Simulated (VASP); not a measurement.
Write the native input for VASP 6.6.1 that does the following.

- Task: single point
- Functional: RPBE
- Potentials or basis: VASP PAW PBE potentials, release 64 (Sr_sv, O)
- Cutoff: 600 eV
- k mesh: 7 × 7 × 7
- Occupations: gaussian, width 0.01 eV
- Spin: no spin polarisation
- Dipole correction: no
- Further INCAR settings: ALGO = Normal; EDIFF = 1e-06; NBANDS = 15

The structure of SrO lies in POSCAR:

```
SrO
1.0
    0.0000000000      2.6281922741      2.6281922741
    2.6281922741      0.0000000000      2.6281922741
    2.6281922741      2.6281922741      0.0000000000
Sr O
1 1
Direct
    0.5000000000      0.5000000000      0.5000000000
    0.0000000000      0.0000000000      0.0000000000
```

These files were run (other wordings do the same):

INCAR

```
ALGO = Normal
EDIFF = 1E-6
ENCUT = 600
GGA = RP
GGA_COMPAT = False
ISIF = 2
ISMEAR = 0
LASPH = True
LCHARG = False
LREAL = False
LWAVE = False
NBANDS = 15
NELM = 120
PREC = Accurate
SIGMA = 0.01
```

KPOINTS

```
k-points
0
Gamma
  7 7 7
```

Potentials or basis: VASP PAW PBE potentials, release 64 (Sr_sv, O).

The run is started by

```bash
$ cat potpaw_PBE.64/Sr_sv/POTCAR potpaw_PBE.64/O/POTCAR > POTCAR
$ mpirun -np 1 vasp_std > vasp.out
```

Results of the run:

The pressure is 0.4 GPa. The band gap on the k mesh is 3.50 eV (least direct gap 3.63 eV).

Caveat: the PAW data sets were made with another functional, which shifts forces and pressure a little; an odd mesh through Γ misses points on the zone boundary, where band edges can lie.

Run time: 19 s on 1 thread of Intel Xeon 8481C (shared host), peak memory 0.17 GiB.
